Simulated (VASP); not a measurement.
**FePt: electric field gradients with r2SCAN**

FePt:

```xyz
2
Lattice="2.7235 0.0000 0.0000 0.0000 2.7235 0.0000 0.0000 0.0000 3.7200" Properties=species:S:1:pos:R:3 pbc="T T T"
Fe    0.0000    0.0000    0.0000
Pt    1.3618    1.3618    1.8600
```

* Program: VASP 6.6.1
* Task: electric field gradients
* Functional: r2SCAN
* Potentials or basis: VASP PAW PBE potentials, release 64 (Fe, Pt)
* Cutoff: 520 eV
* k mesh: 12 × 12 × 9
* Occupations: fermi-dirac, width 0.05 eV
* Spin: collinear spin, ferromagnetic start
* Starting moments: [3.0, 0.0] μB
* Dipole correction: no
* Further INCAR settings: ALGO = Normal; EDIFF = 1e-08; NBANDS = 20

```json
{
 "Pressure": "2.1 GPa",
 "Net moment": "3.55 μB per cell",
 "Site moments": "Fe +3.25; Pt +0.33 μB",
 "Largest electric field gradient by atom": "Fe +26.7; Pt +89.4 V/Å²",
 "Valence electrons inside the program's atomic spheres": "Fe 6.95; Pt 9.47"
}
```

Stress tensor (GPa, compression positive):
```
2.22 0.00 0.00
0.00 2.22 0.00
0.00 0.00 1.80
```

Levels at points of the mesh, in eV from the Fermi level:
Spin up:
```tsv
k point	band 9	band 10	band 11	band 12	band 13	band 14
(0.00, 0.00, 0.00)	-0.95	-0.95	-0.82	2.28	9.90	12.06
(0.50, 0.00, 0.00)	-2.93	-1.84	-0.57	1.99	10.61	10.65
(0.50, 0.50, 0.00)	-1.13	0.43	1.57	1.57	7.63	10.23
```
Spin down:
| k point | band 5 | band 6 | band 7 | band 8 | band 9 | band 10 |
| --- | --- | --- | --- | --- | --- | --- |
| (0.00, 0.00, 0.00) | -2.47 | -0.83 | -0.79 | 0.99 | 1.98 | 1.98 |
| (0.50, 0.00, 0.00) | -2.66 | -1.48 | -1.13 | -0.67 | 1.01 | 1.08 |
| (0.50, 0.50, 0.00) | 1.11 | 1.43 | 1.43 | 1.61 | 1.90 | 2.05 |

Electric field gradients, principal values (V/Å²):
```csv
atom,least,middle,greatest (by size)
1 Fe,-13.364,-13.364,26.728
2 Pt,-44.685,-44.685,89.369
```

Run time: 7.2 min on 1 thread of Intel(R) Xeon(R) Platinum 8259CL CPU @ 2.50GHz (Skylake/Cascade Lake) (shared host), peak memory 0.25 GiB.

Caveat: without QUAD_EFG the Cq values of the log hold for a quadrupole moment of 1 mb, not for the nuclei; the PAW data sets were made with another functional, which shifts forces and pressure a little; spin-orbit coupling is left out, which moves the levels of the heavy elements.
